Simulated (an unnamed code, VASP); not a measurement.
Pt in VASP and in the unnamed code

File INCAR:

```
SYSTEM = Pt
PREC = Accurate
ENCUT = 500
EDIFF = 1E-6
ISMEAR = 0
SIGMA = 0.1
LREAL = .FALSE.
LASPH = .TRUE.
NELM = 120
ALGO = Normal
ISIF = 2
LWAVE = .FALSE.
LCHARG = .TRUE.
GGA = PS
LELF = .TRUE.
LVHAR = .TRUE.
NBANDS = 11
GGA_COMPAT = .FALSE.
```

KPOINTS

```
Automatic mesh
0
G
  18 18 18
  0 0 0
```

The input POSCAR:

```
Pt
1.0
   -1.5603896167      1.5603896167      1.5603896167
    1.5603896167     -1.5603896167      1.5603896167
    1.5603896167      1.5603896167     -1.5603896167
Pt
1
Direct
    0.0000000000      0.0000000000      0.0000000000
```

Input for the unnamed code:

```yaml
crystal:
  lattice:
    - [-1.5603896167, 1.5603896167, 1.5603896167]
    - [1.5603896167, -1.5603896167, 1.5603896167]
    - [1.5603896167, 1.5603896167, -1.5603896167]
  atoms:
    - { symbol: Pt, position: [0.0, 0.0, 0.0] }
basis:
  ecutwfc: 600.0
kpoints:
  mp_grid: { grid: [18, 18, 18] }
hamiltonian:
  xc: pbesol
  pseudopotentials: { kind: paw, paw: { folder: soft_1 } }
scf:
  occupations: { method: gaussian, width: 0.1 }
output:
  forces: true
  stress: true
  eigenvalues: true
```

Alike in both runs: task single point; functional PBEsol; k mesh 18 × 18 × 18; occupations gaussian, width 0.1 eV; no spin polarisation.

```csv
,VASP,unnamed code
version,VASP 6.6.1,unnamed code
potentials or method,"VASP PAW PBE potentials, release 64 (Pt)","scalar-relativistic, plane waves, PAW"
plane-wave cutoff (eV),500,600
valence electrons in the cell,10,18
```

|  | VASP | unnamed code | unnamed code less VASP |
| --- | --- | --- | --- |
| gap on the k mesh at the Fermi level (eV) | none | none | - |
| pressure (GPa) | -0.4 | -0.1 | +0.31 |

VASP's potentials were made for PBE, not for PBEsol, and the unnamed code warns of the same on its side. A gap of «none» marks a metal or a gap that the smearing closes. VASP's potentials hold 10 valence electrons a cell and the unnamed code's 18, so a difference there can come from the potentials and not from the codes.

Neither program's run includes spin-orbit coupling.

How long it took:

|  | VASP | unnamed code |
| --- | --- | --- |
| wall time | not given | 0.66 s |
| run on | 1 core | 2 threads |
| processor | Intel Xeon 8259CL | AMD EPYC 9R45 (Zen 5) |
| launch command | `mpirun -np 1 vasp_std > vasp.out` | `dft run input.yaml --threads 2 --pin off --max-ram 5120MiB --backend cpu --events-out ev --progress --plain --runs-dir out` |

Each run was timed once on a host shared with other jobs, which can slow it. A run may also have computed things that aren't shown. The unnamed code was a development build. These times show the scale of the cost.
